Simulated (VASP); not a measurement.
# Au in VASP: single point with PBE+D3(BJ)

Aim: the single point of Au with PBE+D3(BJ).

Program: VASP 6.6.1. These are calculated values, not measurements. Logs are shortened: lines on timing, memory, paths and dates and some standing lists are left out, and cuts for length are marked.

### 1 The cell of the first run

The cell holds a slab with vacuum, 3 atoms: a = 2.901 Å, b = 2.901 Å, c = 28.638 Å, α = 90.00°, β = 90.00°, γ = 120.00°.

### 2 Single point, PBE+D3(BJ)

Contents of INCAR:

```
SYSTEM = Au
PREC     = Accurate       ! precision mode
ENCUT    = 400            ! plane-wave cutoff, eV
EDIFF    = 1E-6           ! SCF threshold, eV
ISMEAR   = 1              ! smearing method
SIGMA    = 0.1            ! smearing width, eV
LREAL    = .False.        ! projectors in reciprocal space
LASPH    = .True.         ! aspherical terms in the spheres
NELM     = 120            ! most SCF steps
ALGO     = Normal         ! electronic algorithm
ISIF     = 2              ! what is computed and relaxed
LWAVE    = .False.        ! write WAVECAR
LCHARG   = .False.        ! write CHGCAR
LDIPOL   = .True.       
IDIPOL   = 3            
DIPOL    = 0.5 0.5 0.328
GGA      = PE             ! functional
IVDW     = 12             ! dispersion correction
NBANDS   = 24             ! bands
GGA_COMPAT= .False.      
NELMDL   = -8
```

Contents of KPOINTS:

```
Automatic mesh
0
Gamma
  15 15 1
  0 0 0
```

Contents of POSCAR:

```
Au
1.0
    2.9014182098     -0.0000000290      0.0000000000
   -1.4507090798      2.5127018912      0.0000000000
    0.0000000000      0.0000000000     28.6380180325
Au
3
Direct
    0.0000000000      0.0000000000      0.2444303231
    0.6666666667      0.3333333333      0.3283438076
    0.3333333333      0.6666666667      0.4117264510
```

Potentials or basis: VASP PAW PBE potentials, release 64 (Au).

Started as:

```sh
$ cat potpaw_PBE.64/Au/POTCAR > POTCAR
$ mpirun -np 1 vasp_std > vasp.out
```

OUTCAR:

```text
SYSTEM = Au
   PREC = Accurate
   ENCUT = 400
   EDIFF = 1E-6
   ISMEAR = 1
   LREAL = .False.
   LASPH = .True.
   NELM = 120
   ISIF = 2
   GGA = PE
   IVDW = 12
   NELMDL = -8
 IVDW          = 12

 ion  position               nearest neighbor table
   1  0.000  0.000  0.244-   2 2.93   2 2.93   2 2.93
   2  0.667  0.333  0.328-   3 2.92   3 2.92   3 2.92   1 2.93   1 2.93   1 2.93
   3  0.333  0.667  0.412-   2 2.92   2 2.92   2 2.92

  LATTYP: Found a hexagonal cell.
 ALAT       =     2.9014182098
 C/A-ratio  =     9.8703516562

  Lattice vectors:

 A1 = (   2.9014182098,  -0.0000000290,   0.0000000000)
 A2 = (  -1.4507090798,   2.5127018912,   0.0000000000)
 A3 = (   0.0000000000,   0.0000000000,  28.6380180325)

Analysis of symmetry for initial positions (statically):
=====================================================================
 Subroutine PRICEL returns:
 Original cell was already a primitive cell.

 Routine SETGRP: Setting up the symmetry group for a
 hexagonal supercell.

 Subroutine GETGRP returns: Found  6 space group operations
 (whereof  6 operations were pure point group operations)
 out of a pool of 24 trial point group operations.

The static configuration has the point symmetry C_3v.

Analysis of symmetry for dynamics (positions and initial velocities):
=====================================================================
 Subroutine PRICEL returns:
 Original cell was already a primitive cell.

 Routine SETGRP: Setting up the symmetry group for a
 hexagonal supercell.

 Subroutine GETGRP returns: Found  6 space group operations
 (whereof  6 operations were pure point group operations)
 out of a pool of 24 trial point group operations.

The dynamic configuration has the point symmetry C_3v.

 Subroutine INISYM returns: Found  6 space group operations
 (whereof  6 operations are pure point group operations),
 and found     1 'primitive' translations

----------------------------------------------------------------------------------------

                                     Primitive cell

  volume of cell :     208.7826

  direct lattice vectors                    reciprocal lattice vectors
     2.901418210 -0.000000029  0.000000000     0.344659037  0.198988983  0.000000000
    -1.450709080  2.512701891  0.000000000     0.000000004  0.397977973  0.000000000
     0.000000000  0.000000000 28.638018032     0.000000000  0.000000000  0.034918618

  length of vectors
     2.901418210  2.901418210 28.638018032     0.397977973  0.397977973  0.034918618

  position of ions in fractional coordinates (direct lattice)
     0.000000000  0.000000000  0.244430323
     0.666666667  0.333333333  0.328343808
     0.333333333  0.666666667  0.411726451

  ion indices of the primitive-cell ions
   primitive index   ion index
                 1           1
                 2           2
                 3           3

----------------------------------------------------------------------------------------

 KPOINTS: Automatic mesh

Automatic generation of k-mesh.
 Grid dimensions read from file:
 generate k-points for:   15   15    1

 Generating k-lattice:

  Cartesian coordinates                     Fractional coordinates (reciprocal lattice)
     0.022977269  0.013265932  0.000000000     0.066666667  0.000000000  0.000000000
     0.000000000  0.026531865  0.000000000    -0.000000000  0.066666667  0.000000000
     0.000000000  0.000000000  0.034918618     0.000000000  0.000000000  1.000000000

  Length of vectors
     0.026531865  0.026531865  0.034918618

  Shift w.r.t. Gamma in fractional coordinates (k-lattice)
     0.000000000  0.000000000  0.000000000

 Subroutine IBZKPT returns following result:
 ===========================================

 Found     27 irreducible k-points:

 Following reciprocal coordinates:
            Coordinates               Weight
  0.000000  0.000000  0.000000      1.000000
  0.066667  0.000000  0.000000      6.000000
  0.133333 -0.000000  0.000000      6.000000
  0.200000 -0.000000  0.000000      6.000000
  0.266667 -0.000000  0.000000      6.000000
  0.333333 -0.000000  0.000000      6.000000
[... 16 lines left out ...]
  0.333333  0.200000  0.000000     12.000000
  0.400000  0.200000  0.000000      6.000000
 [... further k-points ...]
   k-points           NKPTS =     27   k-points in BZ     NKDIM =     27   number of bands    NBANDS=     24
   number of dos      NEDOS =    301   number of ions     NIONS =      3
   total plane-waves  NPLWV =  76800
   dimension x,y,z NGX =    20 NGY =   20 NGZ =  192
   dimension x,y,z NGXF=    40 NGYF=   40 NGZF=  384
   ions per type =               3
   NGX,Y,Z   is equivalent  to a cutoff of  11.46, 11.46, 11.15 a.u.
   NGXF,Y,Z  is equivalent  to a cutoff of  22.92, 22.92, 22.29 a.u.
 SYSTEM =  Au
   PREC   = accura    normal or accurate (medium, high low for compatibility)
   ISTART =      0    job   : 0-new  1-cont  2-samecut
   ICHARG =      2    charge: 1-file 2-atom 10-const
   ISPIN  =      1    spin polarized calculation?
   LNONCOLLINEAR =      F non collinear calculations
   LSORBIT =      F    spin-orbit coupling
   LASPH  =      T    aspherical Exc in radial PAW
   ENCUT  =  400.0 eV  29.40 Ry    5.42 a.u.   4.73  4.73 46.70*2*pi/ulx,y,z
   NELM   =    120;   NELMIN=  2; NELMDL= -8     # of ELM steps
   EDIFF  = 0.1E-05   stopping-criterion for ELM
   LREAL  =      F    real-space projection
   EDIFFG = 0.1E-04   stopping-criterion for IOM
   NSW    =      0    number of steps for IOM
   IBRION =     -1    ionic relax: 0-MD 1-quasi-New 2-CG
   NFREE  =      0    steps in history (QN), initial steepest desc. (CG)
   ISIF   =      2    stress and relaxation
   ISYM   =      2    0-nonsym 1-usesym 2-fastsym
   POTIM  = 0.5000    time-step for ionic-motion
   TEBEG  =    0.0;   TEEND  =   0.0 temperature during run
   PSTRESS=    0.0 pullay stress
   NELECT =      33.0000    total number of electrons
   NUPDOWN=      -1.0000    fix difference up-down
   EMIN   =  10.00;   EMAX   =-10.00  energy-range for DOS
   EFERMI =   0.00;   METHOD = LEGACY
   ISMEAR =     1;   SIGMA  =   0.10  broadening in eV -4-tet -1-fermi 0-gaus
   EFERMI_NEDOS =   21; number of points for ismear=-14 and -15
   IALGO  =     38    algorithm
   IMIX   =      4    mixing-type and parameters
     AMIX     =   0.40;   BMIX     =  1.00
     AMIX_MAG =   1.60;   BMIX_MAG =  1.00
  volume/ion in A,a.u.               =      69.59       469.64
  Fermi-wavevector in a.u.,A,eV,Ry     =   0.885146  1.672683 10.659930  0.783483
  Thomas-Fermi vector in A             =   2.006140
   LORBIT       =      0    0 simple, 1 ext, 2 COOP (PROOUT), +10 PAW based schemes
   GGA     = PE    functional components
   LHFCALC =     F    Hartree Fock is set to
   AEXX    =    0.0000 exact exchange contribution
   IVDW    =    12    specifies the selected vdW correction
   LEPSILON=     F    determine dielectric tensor
   LRPA    =     F    only Hartree local field effects (RPA)
 non-spin polarized calculation
 Methfessel and Paxton  Order N= 1 SIGMA  =   0.10
  energy-cutoff  :      400.00
  volume of cell :      208.78
 maximum number of plane-waves:      3825
 NGX is ok and might be reduce to    20

 dipolmoment           0.000000      0.000000      0.003644 electrons x Angstroem

 number of electron      33.0000008 magnetization

 dipolmoment           0.000000      0.000000     -0.000250 electrons x Angstroem

 Free energy of the ion-electron system (eV)
  ---------------------------------------------------
  ext. energy  EPLUGINS =         0.00000000
  ---------------------------------------------------
  free energy    TOTEN  =        -9.06212137 eV

  energy without entropy =       -9.06059180  energy(sigma->0) =       -9.06161152

 E-fermi :  -1.6400     XC(G=0):  -3.7426

 val. band max:       -1.6554553636   @ k =   0.1333   0.1333   0.0000
 cond. band min:      -1.5889812540   @ k =   0.2000   0.0667   0.0000
 fundamental gap:      0.0664741096
 Fermi energy:        -1.6400495664

 k-point     1 :       0.0000    0.0000    0.0000
  band No.  band energies     occupation
      1     -10.3822      2.00000
      2      -8.8755      2.00000
      3      -8.4469      2.00000
      4      -6.0614      2.00000
      5      -5.9126      2.00000
      6      -5.9126      2.00000
[... 16 lines left out ...]
     23       4.3469      0.00000
     24       4.5527      0.00000

 k-point     2 :       0.0667    0.0000    0.0000
  band No.  band energies     occupation
      1     -10.2475      2.00000
      2      -8.7399      2.00000
      3      -8.3252      2.00000
      4      -6.0562      2.00000
      5      -6.0068      2.00000
      6      -5.8405      2.00000
[... 16 lines left out ...]
     23       4.4545      0.00000
     24       4.6456      0.00000

 k-point     3 :       0.1333   -0.0000    0.0000
  band No.  band energies     occupation
      1      -9.8602      2.00000
      2      -8.3618      2.00000
      3      -7.9907      2.00000
      4      -6.2489      2.00000
      5      -6.1123      2.00000
      6      -5.9936      2.00000
[... 16 lines left out ...]
     23       4.7769      0.00000
     24       4.9275      0.00000
[... 514 lines left out ...]
 k-point    23 :       0.3333    0.2000    0.0000
  band No.  band energies     occupation
      1      -7.3924      2.00000
      2      -7.3654      2.00000
      3      -7.1019      2.00000
      4      -6.6352      2.00000
      5      -6.4026      2.00000
      6      -6.0624      2.00000
[... 16 lines left out ...]
     23       7.4591      0.00000
     24       7.7533      0.00000

 k-point    24 :       0.4000    0.2000    0.0000
  band No.  band energies     occupation
      1      -7.3928      2.00000
      2      -7.3790      2.00000
      3      -7.1297      2.00000
      4      -6.6728      2.00000
      5      -6.4315      2.00000
      6      -5.9718      2.00000
[... 16 lines left out ...]
     23       7.5977      0.00000
     24       7.8707      0.00000

 [... further k-points ...]

------------------------ aborting loop because EDIFF is reached ----------------------------------------

 vacuum level on the upper side and lower side of the slab       (xc-potential included)        -0.204        -0.199

 Edisp (eV)   -1.33247

 E8    (eV) :    -0.6259

  FORCE on cell =-STRESS in cart. coord.  units (eV):
  Direction    XX          YY          ZZ          XY          YZ          ZX
  --------------------------------------------------------------------------------------
  -------------------------------------------------------------------------------------
  Total      -2.53623    -2.53623    -0.05582     0.00000    -0.00000     0.00000
  in kB     -19.46277   -19.46277    -0.42836     0.00000    -0.00000     0.00000
  external pressure =      -13.12 kB  Pullay stress =        0.00 kB

 VOLUME and BASIS-vectors are now :
 -----------------------------------------------------------------------------
  energy-cutoff  :      400.00
  volume of cell :      208.78
      direct lattice vectors                 reciprocal lattice vectors
     2.901418210 -0.000000029  0.000000000     0.344659037  0.198988983  0.000000000
    -1.450709080  2.512701891  0.000000000     0.000000004  0.397977973  0.000000000
     0.000000000  0.000000000 28.638018032     0.000000000  0.000000000  0.034918618

 POSITION                                       TOTAL-FORCE (eV/Angst)
 -----------------------------------------------------------------------------------
      0.00000      0.00000      7.00000         0.000000     -0.000000      0.030923
      1.45071      0.83757      9.40312         0.000000      0.000000     -0.055064
      0.00000      1.67513     11.79103        -0.000000      0.000000      0.024140
 -----------------------------------------------------------------------------------
    total drift:                               -0.000000     -0.000000      0.000112

  FREE ENERGIE OF THE ION-ELECTRON SYSTEM (eV)
  ---------------------------------------------------
  free  energy   TOTEN  =       -10.3945883865 eV

  energy  without entropy=      -10.3930588157  energy(sigma->0) =      -10.39407853

 vacuum level on the upper side and lower side of the slab         3.377         3.381
```

Run time: 2.2 min. Hardware: 1 thread of Intel Xeon 8481C, shared host; peak memory 0.28 GiB.

What came out:

```
Free energy                : -10.3946 eV
Largest force              : 0.055 eV/Å
Band gap on the k mesh     : zero (an odd number of electrons rules out a gap without spin polarisation)
Dispersion energy per atom : -0.444 eV
```

Forces in eV/Å, atoms in the order of the input:
```
Au   0.000  0.000  0.031
Au   0.000  0.000 -0.055
Au   0.000  0.000  0.024
```

Levels at points of the mesh, in eV from the Fermi level:
| k point | band 15 | band 16 | band 17 | band 18 | band 19 | band 20 |
| --- | --- | --- | --- | --- | --- | --- |
| (0.00, 0.00, 0.00) | -2.40 | -1.92 | -1.92 | -1.56 | 0.41 | 4.65 |

Caveat: spin-orbit coupling is left out, which moves the levels of the heavy elements.

The gap in the log of VASP goes by the Fermi energy; the results here count the filled bands.